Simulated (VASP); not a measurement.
# RaSe (P6_3/mmc) in VASP: further runs

RaSe is run at these levels: PBE; tasks: single point, relaxation of shape and atoms at fixed volume.

Program: VASP 6.6.1. These are calculated values, not measurements. Logs are shortened: lines on timing, memory, paths and dates and some standing lists are left out, and cuts for length are marked.

**1. The cell of the first run**

The structure is hexagonal, space group P6_3/mmc (No. 194). Conventional cell: a = 5.836 Å, b = 5.836 Å, c = 15.524 Å, α = 90.00°, β = 90.00°, γ = 120.00°. Ra (site symmetry -6m2) has 3 Se at 3.37 Å within 4.4 Å. Se (site symmetry -6m2) has 3 Ra at 3.37 Å within 4.4 Å.

**2. Single point, PBE**

Contents of INCAR:

```
SYSTEM = RaSe
PREC     = Accurate       ! precision mode
ENCUT    = 520            ! plane-wave cutoff, eV
EDIFF    = 1E-6           ! SCF threshold, eV
ISMEAR   = 0              ! smearing method
SIGMA    = 0.05           ! smearing width, eV
LREAL    = .FALSE.        ! projectors in reciprocal space
LASPH    = .TRUE.         ! aspherical terms in the spheres
NELM     = 100            ! most SCF steps
ALGO     = Normal         ! electronic algorithm
ISIF     = 2              ! what is computed and relaxed
LWAVE    = .FALSE.        ! write WAVECAR
LCHARG   = .FALSE.        ! write CHGCAR
GGA      = PE             ! functional
NBANDS   = 24             ! bands
```

Contents of KPOINTS:

```
regular mesh
0
G
  4 4 2
  0 0 0
```

Contents of POSCAR:

```
RaSe
1.0
    5.8357011207      0.0000000000      0.0000000000
   -2.9178505603      5.0538654194      0.0000000000
    0.0000000000      0.0000000000     15.5243320879
Ra Se
2 2
Direct
    0.3333333333      0.6666666667      0.2500000000
    0.6666666667      0.3333333333      0.7500000000
    0.3333333333      0.6666666667      0.7500000000
    0.6666666667      0.3333333333      0.2500000000
```

Potentials or basis: VASP PAW PBE potentials, release 64 (Ra_sv, Se).

On the command line:

```
> cat potpaw_PBE.64/Ra_sv/POTCAR potpaw_PBE.64/Se/POTCAR > POTCAR
> mpirun -np 1 vasp_std > vasp.out
```

OUTCAR:

```text
SYSTEM = RaSe
   PREC = Accurate
   ENCUT = 520
   EDIFF = 1E-6
   ISMEAR = 0
   LREAL = .FALSE.
   LASPH = .TRUE.
   NELM = 100
   ISIF = 2
   GGA = PE

 ion  position               nearest neighbor table
   1  0.333  0.667  0.250-
   2  0.667  0.333  0.750-
   3  0.333  0.667  0.750-
   4  0.667  0.333  0.250-

  LATTYP: Found a hexagonal cell.
 ALAT       =     5.8357011207
 C/A-ratio  =     2.6602342661

  Lattice vectors:

 A1 = (   5.8357011207,   0.0000000000,   0.0000000000)
 A2 = (  -2.9178505603,   5.0538654194,   0.0000000000)
 A3 = (   0.0000000000,   0.0000000000,  15.5243320879)

Analysis of symmetry for initial positions (statically):
=====================================================================
 Subroutine PRICEL returns:
 Original cell was already a primitive cell.

 Routine SETGRP: Setting up the symmetry group for a
 hexagonal supercell.

 Subroutine GETGRP returns: Found 24 space group operations
 (whereof 12 operations were pure point group operations)
 out of a pool of 24 trial point group operations.

The static configuration has the point symmetry D_3d.
 The point group associated with its full space group is D_6h.

Analysis of symmetry for dynamics (positions and initial velocities):
=====================================================================
 Subroutine PRICEL returns:
 Original cell was already a primitive cell.

 Routine SETGRP: Setting up the symmetry group for a
 hexagonal supercell.

 Subroutine GETGRP returns: Found 24 space group operations
 (whereof 12 operations were pure point group operations)
 out of a pool of 24 trial point group operations.

The dynamic configuration has the point symmetry D_3d.
 The point group associated with its full space group is D_6h.

 Subroutine INISYM returns: Found 24 space group operations
 (whereof 12 operations are pure point group operations),
 and found     1 'primitive' translations

----------------------------------------------------------------------------------------

                                     Primitive cell

  volume of cell :     457.8568

  direct lattice vectors                    reciprocal lattice vectors
     5.835701121  0.000000000  0.000000000     0.171359016  0.098934174  0.000000000
    -2.917850560  5.053865419  0.000000000     0.000000000  0.197868348  0.000000000
     0.000000000  0.000000000 15.524332088     0.000000000  0.000000000  0.064415010

  length of vectors
     5.835701121  5.835701121 15.524332088     0.197868348  0.197868348  0.064415010

  position of ions in fractional coordinates (direct lattice)
     0.333333333  0.666666667  0.250000000
     0.666666667  0.333333333  0.750000000
     0.333333333  0.666666667  0.750000000
     0.666666667  0.333333333  0.250000000

  ion indices of the primitive-cell ions
   primitive index   ion index
                 1           1
                 2           2
                 3           3
                 4           4

----------------------------------------------------------------------------------------

 KPOINTS: regular mesh

Automatic generation of k-mesh.
 Grid dimensions read from file:
 generate k-points for:    4    4    2

 Generating k-lattice:

  Cartesian coordinates                     Fractional coordinates (reciprocal lattice)
     0.042839754  0.024733543  0.000000000     0.250000000 -0.000000000  0.000000000
     0.000000000  0.049467087  0.000000000     0.000000000  0.250000000  0.000000000
     0.000000000  0.000000000  0.032207505     0.000000000  0.000000000  0.500000000

  Length of vectors
     0.049467087  0.049467087  0.032207505

  Shift w.r.t. Gamma in fractional coordinates (k-lattice)
     0.000000000  0.000000000  0.000000000

 Subroutine IBZKPT returns following result:
 ===========================================

 Found      8 irreducible k-points:

 Following reciprocal coordinates:
            Coordinates               Weight
  0.000000  0.000000  0.000000      1.000000
  0.250000  0.000000  0.000000      6.000000
  0.500000  0.000000  0.000000      3.000000
  0.250000  0.250000  0.000000      6.000000
  0.000000  0.000000  0.500000      1.000000
  0.250000  0.000000  0.500000      6.000000
  0.500000  0.000000  0.500000      3.000000
  0.250000  0.250000  0.500000      6.000000
   k-points           NKPTS =      8   k-points in BZ     NKDIM =      8   number of bands    NBANDS=     24
   number of dos      NEDOS =    301   number of ions     NIONS =      4
   total plane-waves  NPLWV = 276480
   dimension x,y,z NGX =    48 NGY =   48 NGZ =  120
   dimension x,y,z NGXF=    96 NGYF=   96 NGZF=  240
   ions per type =               2   2
   NGX,Y,Z   is equivalent  to a cutoff of  13.67, 13.67, 12.85 a.u.
   NGXF,Y,Z  is equivalent  to a cutoff of  27.35, 27.35, 25.70 a.u.
 SYSTEM =  RaSe
   PREC   = accura    normal or accurate (medium, high low for compatibility)
   ISTART =      0    job   : 0-new  1-cont  2-samecut
   ICHARG =      2    charge: 1-file 2-atom 10-const
   ISPIN  =      1    spin polarized calculation?
   LNONCOLLINEAR =      F non collinear calculations
   LSORBIT =      F    spin-orbit coupling
   LASPH  =      T    aspherical Exc in radial PAW
   ENCUT  =  520.0 eV  38.22 Ry    6.18 a.u.  10.85 10.85 28.86*2*pi/ulx,y,z
   NELM   =    100;   NELMIN=  2; NELMDL= -5     # of ELM steps
   EDIFF  = 0.1E-05   stopping-criterion for ELM
   LREAL  =      F    real-space projection
   EDIFFG = 0.1E-04   stopping-criterion for IOM
   NSW    =      0    number of steps for IOM
   IBRION =     -1    ionic relax: 0-MD 1-quasi-New 2-CG
   NFREE  =      0    steps in history (QN), initial steepest desc. (CG)
   ISIF   =      2    stress and relaxation
   ISYM   =      2    0-nonsym 1-usesym 2-fastsym
   POTIM  = 0.5000    time-step for ionic-motion
   TEBEG  =    0.0;   TEEND  =   0.0 temperature during run
   PSTRESS=    0.0 pullay stress
   NELECT =      32.0000    total number of electrons
   NUPDOWN=      -1.0000    fix difference up-down
   EMIN   =  10.00;   EMAX   =-10.00  energy-range for DOS
   EFERMI =   0.00;   METHOD = LEGACY
   ISMEAR =     0;   SIGMA  =   0.05  broadening in eV -4-tet -1-fermi 0-gaus
   EFERMI_NEDOS =   21; number of points for ismear=-14 and -15
   IALGO  =     38    algorithm
   IMIX   =      4    mixing-type and parameters
     AMIX     =   0.40;   BMIX     =  1.00
     AMIX_MAG =   1.60;   BMIX_MAG =  1.00
  volume/ion in A,a.u.               =     114.46       772.44
  Fermi-wavevector in a.u.,A,eV,Ry     =   0.674344  1.274326  6.187114  0.454740
  Thomas-Fermi vector in A             =   1.751034
   LORBIT       =      0    0 simple, 1 ext, 2 COOP (PROOUT), +10 PAW based schemes
   GGA     = PE    functional components
   LHFCALC =     F    Hartree Fock is set to
   AEXX    =    0.0000 exact exchange contribution
   IVDW    =     0    specifies the selected vdW correction
   LEPSILON=     F    determine dielectric tensor
   LRPA    =     F    only Hartree local field effects (RPA)
 non-spin polarized calculation
 Gauss-broadening in eV      SIGMA  =   0.05
  energy-cutoff  :      520.00
  volume of cell :      457.86
 maximum number of plane-waves:     12381
 NGX is ok and might be reduce to    48
   NGX = 21   NGY = 21   NGZ = 57

 number of electron      32.0000000 magnetization

 Free energy of the ion-electron system (eV)
  ---------------------------------------------------
  ext. energy  EPLUGINS =         0.00000000
  ---------------------------------------------------
  free energy    TOTEN  =       -14.64310442 eV

  energy without entropy =      -14.64310442  energy(sigma->0) =      -14.64310442

 E-fermi :  -1.6088     XC(G=0):  -4.2877

 val. band max:       -1.8525487992   @ k =   0.0000   0.0000   0.0000
 cond. band min:      -0.2074767217   @ k =   0.0000   0.0000   0.0000
 fundamental gap:      1.6450720775
 Fermi energy:        -1.6088239053

 k-point     1 :       0.0000    0.0000    0.0000
  band No.  band energies     occupation
      1     -31.5261      2.00000
      2     -31.5261      2.00000
      3     -13.4093      2.00000
      4     -13.4091      2.00000
      5     -13.1116      2.00000
      6     -13.1116      2.00000
[... 16 lines left out ...]
     23       2.4728      0.00000
     24       2.5169      0.00000

 k-point     2 :       0.2500    0.0000    0.0000
  band No.  band energies     occupation
      1     -31.5257      2.00000
      2     -31.5257      2.00000
      3     -13.4066      2.00000
      4     -13.4064      2.00000
      5     -13.3100      2.00000
      6     -13.3099      2.00000
[... 16 lines left out ...]
     23       2.4238      0.00000
     24       2.4683      0.00000

 k-point     3 :       0.5000    0.0000    0.0000
  band No.  band energies     occupation
      1     -31.5253      2.00000
      2     -31.5253      2.00000
      3     -13.4573      2.00000
      4     -13.4573      2.00000
      5     -13.4038      2.00000
      6     -13.4037      2.00000
[... 16 lines left out ...]
     23       2.1937      0.00000
     24       2.2079      0.00000

 k-point     4 :       0.2500    0.2500    0.0000
  band No.  band energies     occupation
      1     -31.5253      2.00000
      2     -31.5253      2.00000
      3     -13.4484      2.00000
      4     -13.4484      2.00000
      5     -13.4038      2.00000
      6     -13.4037      2.00000
[... 16 lines left out ...]
     23       2.4879      0.00000
     24       2.6862      0.00000

 k-point     5 :       0.0000    0.0000    0.5000
  band No.  band energies     occupation
      1     -31.5261      2.00000
      2     -31.5261      2.00000
      3     -13.4092      2.00000
      4     -13.4092      2.00000
      5     -13.1116      2.00000
      6     -13.1116      2.00000
[... 16 lines left out ...]
     23       2.4946      0.00000
     24       2.4946      0.00000

 k-point     6 :       0.2500    0.0000    0.5000
  band No.  band energies     occupation
      1     -31.5257      2.00000
      2     -31.5257      2.00000
      3     -13.4065      2.00000
      4     -13.4065      2.00000
      5     -13.3099      2.00000
      6     -13.3099      2.00000
[... 16 lines left out ...]
     23       2.4311      0.00000
     24       2.4311      0.00000

 k-point     7 :       0.5000    0.0000    0.5000
  band No.  band energies     occupation
      1     -31.5253      2.00000
      2     -31.5253      2.00000
      3     -13.4573      2.00000
      4     -13.4573      2.00000
      5     -13.4037      2.00000
      6     -13.4037      2.00000
[... 16 lines left out ...]
     23       2.1532      0.00000
     24       2.1532      0.00000

 k-point     8 :       0.2500    0.2500    0.5000
  band No.  band energies     occupation
      1     -31.5253      2.00000
      2     -31.5253      2.00000
      3     -13.4484      2.00000
      4     -13.4484      2.00000
      5     -13.4037      2.00000
      6     -13.4037      2.00000
[... 16 lines left out ...]
     23       2.6246      0.00000
     24       2.6246      0.00000

------------------------ aborting loop because EDIFF is reached ----------------------------------------

  FORCE on cell =-STRESS in cart. coord.  units (eV):
  Direction    XX          YY          ZZ          XY          YZ          ZX
  --------------------------------------------------------------------------------------
  -------------------------------------------------------------------------------------
  Total       -6.2347834     -6.2347834     -0.1945503     -0.0000000      0.0000000      0.0000000
  in kB      -21.8173660    -21.8173660     -0.6807896     -0.0000000      0.0000000      0.0000000
  external PRESSURE =     -14.7718406 kB  Pullay stress =       0.0000000 kB

 VOLUME and BASIS-vectors are now :
 -----------------------------------------------------------------------------
  energy-cutoff  :      520.00
  volume of cell :      457.86
      direct lattice vectors                 reciprocal lattice vectors
     5.835701121  0.000000000  0.000000000     0.171359016  0.098934174  0.000000000
    -2.917850560  5.053865419  0.000000000     0.000000000  0.197868348  0.000000000
     0.000000000  0.000000000 15.524332088     0.000000000  0.000000000  0.064415010

 POSITION                                       TOTAL-FORCE (eV/Angst)
 -----------------------------------------------------------------------------------
     -0.00000      3.36924      3.88108        -0.000000      0.000000      0.000000
      2.91785      1.68462     11.64325         0.000000     -0.000000      0.000000
     -0.00000      3.36924     11.64325         0.000000      0.000000      0.000000
      2.91785      1.68462      3.88108        -0.000000     -0.000000      0.000000
 -----------------------------------------------------------------------------------
    total drift:                               -0.000000      0.000000     -0.000000

  FREE ENERGIE OF THE ION-ELECTRON SYSTEM (eV)
  ---------------------------------------------------
  free  energy   TOTEN  =       -14.6431044166 eV

  energy  without entropy=      -14.6431044166  energy(sigma->0) =      -14.64310442
```

It took 2.2 min on 1 thread of Intel Xeon 6975P-C (Granite Rapids), shared host; peak memory 0.63 GiB.

What came out:

* Free energy: -14.6431 eV
* Pressure: -1.5 GPa
* Band gap on the k mesh: 1.65 eV

Stress tensor (GPa, compression positive):
```
-2.18  0.00  0.00
 0.00 -2.18  0.00
 0.00  0.00 -0.07
```

Caveat: spin-orbit coupling is left out, which moves the levels of the heavy elements. A k mesh can miss the band edges.

(Continued in part 2 of 2.)
